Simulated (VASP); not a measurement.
HfMoC2: single point with PBE

The system is HfMoC2.

```
Hf Mo C
1.0
     3.26700   -0.04009    0.05179
    -0.04009    3.25460   -0.01129
     0.07279   -0.01586    4.50440
Hf Mo C
1 1 2
Direct
  0.01873 0.98019 0.98963
  0.52138 0.49563 0.50226
  0.99466 0.01836 0.46970
  0.47560 0.51983 0.03857
```

```
Program                : VASP 6.6.1
Task                   : single point
Functional             : PBE
Potentials or basis    : VASP PAW PBE potentials, release 64 (Hf_pv, Mo_sv, C)
Cutoff                 : 520 eV
k mesh                 : 5 × 5 × 4
Occupations            : fermi-dirac, width 0.1 eV
Spin                   : no spin polarisation
Dipole correction      : no
Further INCAR settings : ALGO = Normal; EDIFF = 1e-06; NBANDS = 24
```

```
Pressure               : -8.3 GPa
Largest force          : 2.462 eV/Å
Band gap on the k mesh : zero (band 16 reaches 9.55 eV, above the bottom of band 17 at 8.00 eV)
```

Forces in eV/Å, atoms in the order of the input:
```
Hf  -0.974  1.120 -0.015
Mo  -0.254 -0.043 -0.226
C   -0.081 -0.132  2.100
C    1.309 -0.944 -1.859
```

Stress tensor (GPa, compression positive):
```
-12.52   0.24  -4.33
  0.24 -11.85   0.48
 -4.33   0.48  -0.48
```

Levels at points of the mesh, in eV from the Fermi level:
| k point | band 12 | band 13 | band 14 | band 15 | band 16 | band 17 | band 18 | band 19 | band 20 | band 21 |
| --- | --- | --- | --- | --- | --- | --- | --- | --- | --- | --- |
| (0.00, 0.00, 0.00) | -2.17 | -1.92 | -1.24 | -1.00 | -0.81 | -0.49 | 0.17 | 0.71 | 1.13 | 1.32 |
| (0.00, 0.00, 0.50) | -3.51 | -2.73 | -2.51 | -1.65 | -1.51 | -0.85 | -0.16 | 1.51 | 2.36 | 3.64 |

Wall time 18 s on 1 thread of Intel(R) Xeon(R) 6975P-C (Granite Rapids), on a shared host, peak memory 0.19 GiB.

Caveat: the k points lie up to 0.39 Å⁻¹ apart; spin-orbit coupling is left out, which moves the levels of the heavy elements; forces of over 1 eV/Å act on the atoms, so gaps and moduli don't describe the material at rest.
